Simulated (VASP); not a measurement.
# As (P6/mmm) in VASP: notebook, part 2 of 2

VASP 6.6.1. The steps go on from the part before.

### Step 3. Single point, PBE

This run uses another cell than the first one, of 19.21 Å³/atom.

INCAR reads:

```
SYSTEM = As
ALGO = Normal
EDIFF = 1E-6
ENCUT = 520
GGA = PE
ISIF = 2
ISMEAR = -1
LASPH = .True.
LCHARG = .False.
LREAL = .False.
LWAVE = .False.
NBANDS = 14
NELM = 60
PREC = Accurate
SIGMA = 0.1
```

KPOINTS reads:

```
k-points
0
Gamma
  10 10 15
  0 0 0
```

POSCAR reads:

```
As
1.0
    4.8510409662      0.0000000000      0.0000000000
   -2.4255204831      4.2011247116      0.0000000000
    0.0000000000      0.0000000000      2.8277301501
As
3
Direct
    1.0000000000      1.0000000000      0.0000000000
    0.3333333333      0.6666666667      0.5000000000
    0.6666666667      0.3333333333      0.5000000000
```

Potentials or basis: VASP PAW PBE potentials, release 64 (As).

Started as:

```
> cat potpaw_PBE.64/As/POTCAR > POTCAR
> mpirun -np 1 vasp_std > vasp.out
```

OUTCAR:

```text
SYSTEM = As
   EDIFF = 1E-6
   ENCUT = 520
   GGA = PE
   ISIF = 2
   ISMEAR = -1
   LASPH = .True.
   LREAL = .False.
   NELM = 60
   PREC = Accurate

 ion  position               nearest neighbor table
   1  0.000  0.000  0.000-
   2  0.333  0.667  0.500-   3 2.80   3 2.80   3 2.80
   3  0.667  0.333  0.500-   2 2.80   2 2.80   2 2.80

  LATTYP: Found a hexagonal cell.
 ALAT       =     4.8510409662
 C/A-ratio  =     0.5829120327

  Lattice vectors:

 A1 = (   4.8510409662,   0.0000000000,   0.0000000000)
 A2 = (  -2.4255204831,   4.2011247116,   0.0000000000)
 A3 = (   0.0000000000,   0.0000000000,   2.8277301501)

Analysis of symmetry for initial positions (statically):
=====================================================================
 Subroutine PRICEL returns:
 Original cell was already a primitive cell.

 Routine SETGRP: Setting up the symmetry group for a
 hexagonal supercell.

 Subroutine GETGRP returns: Found 24 space group operations
 (whereof 24 operations were pure point group operations)
 out of a pool of 24 trial point group operations.

[... 178 lines left out ...]
      7       2.0368      2.00000
      8       8.8364      0.00000
      9      11.9167      0.00000
     10      11.9167      0.00000
     11      12.8215      0.00000
     12      12.8391      0.00000
     13      13.5350      0.00000
     14      18.7522      0.00000
[... 377 lines left out ...]
      1      -6.9560      2.00000
      2      -6.2081      2.00000
      3      -4.4278      2.00000
      4       0.3200      2.00000
      5       4.0606      2.00000
      6       5.5431      1.99933
      7       7.3392      0.00009
      8       8.3231      0.00000
      9       8.7457      0.00000
     10       9.5801      0.00000
     11      10.1713      0.00000
     12      11.3596      0.00000
     13      14.2511      0.00000
     14      16.2403      0.00000

 [... further k-points ...]

------------------------ aborting loop because EDIFF is reached ----------------------------------------

  FORCE on cell =-STRESS in cart. coord.  units (eV):
  Direction    XX          YY          ZZ          XY          YZ          ZX
  --------------------------------------------------------------------------------------
  -------------------------------------------------------------------------------------
  Total        0.1695381      0.1695381     -0.0846127     -0.0000000     -0.0000000      0.0000000
  in kB        4.7134551      4.7134551     -2.3523820     -0.0000000     -0.0000000      0.0000000
  external PRESSURE =       2.3581760 kB  Pullay stress =       0.0000000 kB

 VOLUME and BASIS-vectors are now :
 -----------------------------------------------------------------------------
  energy-cutoff  :      520.00
  volume of cell :       57.63
      direct lattice vectors                 reciprocal lattice vectors
     4.851040966  0.000000000  0.000000000     0.206141322  0.119015748  0.000000000
    -2.425520483  4.201124712  0.000000000     0.000000000  0.238031496  0.000000000
     0.000000000  0.000000000  2.827730150     0.000000000  0.000000000  0.353640534

 POSITION                                       TOTAL-FORCE (eV/Angst)
 -----------------------------------------------------------------------------------
      0.00000      0.00000      0.00000         0.000000      0.000000     -0.000000
     -0.00000      2.80075      1.41387        -0.000000      0.000000      0.000000
      2.42552      1.40037      1.41387         0.000000     -0.000000     -0.000000
 -----------------------------------------------------------------------------------
    total drift:                               -0.000000      0.000000     -0.000000

  FREE ENERGIE OF THE ION-ELECTRON SYSTEM (eV)
  ---------------------------------------------------
  free  energy   TOTEN  =       -12.7080972197 eV

  energy  without entropy=      -12.6530492665  energy(sigma->0) =      -12.68057324
```

OSZICAR:

```text
N       E                     dE             d eps       ncg     rms          rms(c)
DAV:   1     0.399624706435E+02    0.39962E+02   -0.59426E+03  3136   0.887E+02
DAV:   2    -0.103419867541E+02   -0.50304E+02   -0.46288E+02  4206   0.134E+02
DAV:   3    -0.127068728443E+02   -0.23649E+01   -0.23208E+01  3694   0.285E+01
DAV:   4    -0.127186490946E+02   -0.11776E-01   -0.11773E-01  3826   0.227E+00
DAV:   5    -0.127186767249E+02   -0.27630E-04   -0.27630E-04  3844   0.119E-01    0.328E+00
DAV:   6    -0.127111672931E+02    0.75094E-02   -0.58465E-03  3616   0.425E-01    0.192E+00
DAV:   7    -0.127080371883E+02    0.31301E-02   -0.11540E-02  3520   0.600E-01    0.802E-02
DAV:   8    -0.127080968086E+02   -0.59620E-04   -0.22093E-04  3946   0.102E-01    0.131E-02
DAV:   9    -0.127080980337E+02   -0.12251E-05   -0.23965E-06  3684   0.115E-02    0.482E-03
DAV:  10    -0.127080972197E+02    0.81397E-06   -0.37427E-07  2372   0.391E-03
   1 F= -.12708097E+02 E0= -.12680573E+02  d E =-.550480E-01
```

stdout:

```text
POSCAR found type information on POSCAR As
 POSCAR found :  1 types and       3 ions
 scaLAPACK will be used
 LDA part: xc-table for (Slater+PW92), standard interpolation
 POSCAR, INCAR and KPOINTS ok, starting setup
 FFT: planning ... GRIDC
 FFT: planning ... GRID_SOFT
 FFT: planning ... GRID
 WAVECAR not read
 entering main loop
```

Wall time 19 s (1 thread of Intel Xeon 6975P-C (Granite Rapids), shared host); peak memory 0.22 GiB.

What came out:

| Item | Value |
| --- | --- |
| Free energy | -12.7081 eV |
| Pressure | 0.2 GPa |
| Band gap on the k mesh | zero (an odd number of electrons rules out a gap without spin polarisation) |

Stress tensor (GPa, compression positive):
```
 0.47  0.00  0.00
 0.00  0.47  0.00
 0.00  0.00 -0.24
```

Caveat: an odd number of electrons without spin polarisation forces a metal; a magnetic or distorted state may lie lower.

### Step 4. Single point, PBE (19.98 Å³/atom)

This run uses another cell than the first one, of 19.98 Å³/atom.

INCAR reads:

```
SYSTEM = As
PREC = Accurate
ENCUT = 520
EDIFF = 1E-6
ISMEAR = -1
SIGMA = 0.1
LREAL = .FALSE.
LASPH = .TRUE.
NELM = 60
ALGO = Normal
ISIF = 2
LWAVE = .FALSE.
LCHARG = .FALSE.
GGA = PE
NBANDS = 14
```

KPOINTS reads:

```
regular mesh
0
G
  10 10 15
  0 0 0
```

POSCAR reads:

```
As
1.0
    4.9148777733      0.0000000000      0.0000000000
   -2.4574388866      4.2564090081      0.0000000000
    0.0000000000      0.0000000000      2.8649413931
As
3
Direct
    1.0000000000      1.0000000000      0.0000000000
    0.3333333333      0.6666666667      0.5000000000
    0.6666666667      0.3333333333      0.5000000000
```

Started as:

```
> cat potpaw_PBE.64/As/POTCAR > POTCAR
> mpirun -np 1 vasp_std > vasp.out
```

Run time: 23 s. Hardware: 1 thread of Intel Xeon 6975P-C (Granite Rapids), shared host; peak memory 0.22 GiB.

Results (log left out):

| Quantity | Value |
| --- | --- |
| Free energy | -12.6896 eV |
| Pressure | -2.7 GPa |
| Band gap on the k mesh | zero (an odd number of electrons rules out a gap without spin polarisation) |

Stress tensor (GPa, compression positive):
```
-2.51  0.00  0.00
 0.00 -2.51  0.00
 0.00  0.00 -3.13
```

Levels at points of the mesh, in eV from the Fermi level:
| k point | band 6 | band 7 | band 8 | band 9 | band 10 | band 11 |
| --- | --- | --- | --- | --- | --- | --- |
| (0.00, 0.00, 0.00) | -4.10 | -4.10 | 2.39 | 5.28 | 5.28 | 6.14 |
| (0.50, 0.00, 0.00) | -1.14 | 1.01 | 1.46 | 2.19 | 4.00 | 4.02 |

Caveat: an odd number of electrons without spin polarisation forces a metal; a magnetic or distorted state may lie lower.

### Step 5. Single point, PBE (20.75 Å³/atom)

This run uses another cell than the first one, of 20.75 Å³/atom.

INCAR reads:

```
PREC     = Accurate       # precision mode
ENCUT    = 520            # plane-wave cutoff, eV
EDIFF    = 1E-7           # SCF threshold, eV
ISMEAR   = -1             # smearing method
SIGMA    = 0.1            # smearing width, eV
LREAL    = F              # projectors in reciprocal space
LASPH    = T              # aspherical terms in the spheres
NELM     = 60             # most SCF steps
ALGO     = Normal         # electronic algorithm
ISIF     = 2              # what is computed and relaxed
LWAVE    = F              # write WAVECAR
LCHARG   = F              # write CHGCAR
GGA      = PE             # functional
NBANDS   = 14             # bands
```

KPOINTS reads:

```
Automatic mesh
0
Gamma
  10 10 15
```

POSCAR reads:

```
As
1.0
    4.9770980212      0.0000000000      0.0000000000
   -2.4885490106      4.3102933235      0.0000000000
    0.0000000000      0.0000000000      2.9012103242
As
3
Direct
    1.0000000000      1.0000000000      0.0000000000
    0.3333333333      0.6666666667      0.5000000000
    0.6666666667      0.3333333333      0.5000000000
```

Started as:

```
> cat potpaw_PBE.64/As/POTCAR > POTCAR
> mpirun -np 1 vasp_std > vasp.out
```

Run time: 27 s. Hardware: 1 thread of Intel Xeon 6975P-C (Granite Rapids), shared host; peak memory 0.23 GiB.

Results (log left out):

```
Free energy            : -12.6329 eV
Pressure               : -5.1 GPa
Band gap on the k mesh : zero (an odd number of electrons rules out a gap without spin polarisation)
```

Stress tensor (GPa, compression positive):
```
-4.89  0.00  0.00
 0.00 -4.89  0.00
 0.00  0.00 -5.47
```

Levels at points of the mesh, in eV from the Fermi level:
| k point | band 4 | band 5 | band 6 | band 7 | band 8 | band 9 | band 10 | band 11 | band 12 | band 13 |
| --- | --- | --- | --- | --- | --- | --- | --- | --- | --- | --- |
| (0.00, 0.00, 0.00) | -4.19 | -4.19 | -3.91 | -3.91 | 2.30 | 5.00 | 5.00 | 5.82 | 5.83 | 7.10 |
| (0.50, 0.00, 0.00) | -5.98 | -1.40 | -1.17 | 0.99 | 1.45 | 2.09 | 3.83 | 3.85 | 5.30 | 7.32 |

Caveat: the cell stands under tension; an odd number of electrons without spin polarisation forces a metal; a magnetic or distorted state may lie lower.

### Step 6. Summary

```csv
cell,gap on the mesh (eV),pressure (GPa)
"a = 4.785, b = 4.785, c = 2.790 Å, angles 90.0, 90.0, 120.0°, 3 atoms",none,3.9
"a = 4.851, b = 4.851, c = 2.828 Å, angles 90.0, 90.0, 120.0°, 3 atoms",none,0.2
"a = 4.915, b = 4.915, c = 2.865 Å, angles 90.0, 90.0, 120.0°, 3 atoms",none,-2.7
"a = 4.977, b = 4.977, c = 2.901 Å, angles 90.0, 90.0, 120.0°, 3 atoms",none,-5.1
```

Alike in all rows: task single point; level PBE; potentials or basis VASP PAW PBE potentials, release 64 (As); no spin polarisation; k mesh 10 × 10 × 15; cutoff (eV) 520; smearing fermi-dirac 0.1 eV.

Caveats: an odd number of electrons without spin polarisation forces a metal; a magnetic or distorted state may lie lower; the cell stands under pressure (at least some runs); the cell stands under tension (at least some runs).

Absolute energies hang on the potentials; compare differences alone.
